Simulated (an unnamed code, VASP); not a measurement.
# Two plane-wave programs on WS2

```
W S
1.0
     3.07000    0.00000    0.00000
    -1.53500    2.65870    0.00000
     0.00000    0.00000   11.93208
W S
2 4
Direct
  0.33333 0.66667 0.25000
  0.66667 0.33333 0.75000
  0.33333 0.66667 0.63515
  0.66667 0.33333 0.13515
  0.33333 0.66667 0.86485
  0.66667 0.33333 0.36485
```

Alike in both runs: task single point; functional LDA; k mesh 12 × 12 × 4; occupations gaussian, width 0.05 eV; no spin polarisation.

```csv
,VASP,unnamed code
version,VASP 6.6.1,unnamed code
potentials or method,"VASP PAW LDA potentials, release 64 (W_sv, S), cutoff 520 eV","scalar-relativistic, plane waves, PAW"
valence electrons in the cell,52,52
```

|  | VASP | unnamed code | unnamed code less VASP |
| --- | --- | --- | --- |
| gap on the k mesh at the Fermi level (eV) | none | none | - |
| rms of the force components (eV/Å) | 2.811 | 2.788 | -0.0223 |

LDA's correlation is that of Perdew and Zunger in VASP and of Perdew and Wang (1992) in the unnamed code. Atom by atom the forces differ by 0.022 eV/Å (rms over components). A gap of «none» marks a metal or a gap that the smearing closes.

Spin-orbit coupling is off throughout.

Time and hardware:

|  | VASP | unnamed code |
| --- | --- | --- |
| wall time | not given | 6.6 s |
| run on | 1 core | 2 threads |
| processor | Intel Xeon Platinum 8488C (Sapphire Rapids) | Arm Neoverse V1 |
| launch command | `mpirun -np 1 vasp_std > vasp.out` | `dft run input.yaml --threads 2 --pin off --max-ram 4096MiB --backend cpu --events-out ev --progress --plain --runs-dir out` |

Each run was timed once on a shared host, so it is rough. A time includes anything else that the run computed. The unnamed code was a development build.
